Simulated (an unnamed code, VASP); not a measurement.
**C in VASP and in the unnamed code**

File INCAR:

```
SYSTEM = C
PREC = Accurate
ENCUT = 520
EDIFF = 1E-7
ISMEAR = 0
SIGMA = 0.15
LREAL = .FALSE.
LASPH = .TRUE.
NELM = 60
ALGO = Normal
ISIF = 2
LWAVE = .FALSE.
LCHARG = .FALSE.
GGA = PS
NBANDS = 16
```

Contents of KPOINTS:

```
regular mesh
0
G
  18 18 6
  0 0 0
```

The input POSCAR:

```
C
1.0
    2.4014445374      0.0000000000      0.0000000000
   -1.2007222687      2.1293252536      0.0000000000
    0.0000000000      0.0000000000      7.2458067263
C
4
Direct
    0.0000000000      0.0000000000      0.0025000000
    0.0000000000      0.0000000000      0.5025000000
    0.3333333333      0.6666666667      0.0025000000
    0.6666666667      0.3333333333      0.5025000000
```

Input for the unnamed code:

```yaml
crystal:
  lattice:
    - [2.4014445374, 0.0, 0.0]
    - [-1.2007222687, 2.1293252536, 0.0]
    - [0.0, 0.0, 7.2458067263]
  atoms:
    - { symbol: C, position: [0.0, 0.0, 0.0025] }
    - { symbol: C, position: [0.0, 0.0, 0.5025] }
    - { symbol: C, position: [0.3333333333, 0.6666666667, 0.0025] }
    - { symbol: C, position: [0.6666666667, 0.3333333333, 0.5025] }
basis:
  ecutwfc: 520.0
kpoints:
  mp_grid: { grid: [18, 18, 6] }
hamiltonian:
  xc: pbesol
  pseudopotentials: { kind: paw, paw: { folder: soft_1 } }
scf:
  occupations: { method: gaussian, width: 0.15 }
output:
  forces: true
  stress: true
  eigenvalues: true
```

Change from the starting cell: mode 4 frozen in at -0.000 Å, normal strain along x -0.0233.

Alike in both runs: task single point; functional PBEsol; k mesh 18 × 18 × 6; occupations gaussian, width 0.15 eV; no spin polarisation.

|  | VASP | unnamed code |
| --- | --- | --- |
| version | VASP 6.6.1 | unnamed code |
| potentials or method | VASP PAW PBE potentials, release 64 (C) | scalar-relativistic, plane waves, PAW |
| plane-wave cutoff (eV) | 520 | 520 |
| valence electrons in the cell | 16 | 16 |

```csv
,VASP,unnamed code,unnamed code less VASP
gap on the k mesh at the Fermi level (eV),0.13,0.13,0.000
least direct gap on the mesh (eV),0.13,0.13,0.000
pressure (GPa),10.5,9.8,-0.71
"traceless stress, the component that is largest in VASP (GPa)",15.73,15.31,-0.423
rms of the force components (eV/Å),0.194,0.191,-0.0032
```

VASP's potentials were made for PBE, not for PBEsol, and the unnamed code warns of the same on its side. Atom by atom the forces differ by 0.003 eV/Å (rms over components).

Run times:

- unnamed code: 11 s of wall time on 2 threads of an Arm Neoverse N1, started by `dft run input.yaml --threads 2 --pin off --max-ram 4096MiB --backend cpu --events-out ev --progress --plain --runs-dir out`.

Each time is that of a single run on a host shared with other jobs, which can slow it. A run may also have computed things that aren't shown. The unnamed code was a development build. These times show the scale of the cost.
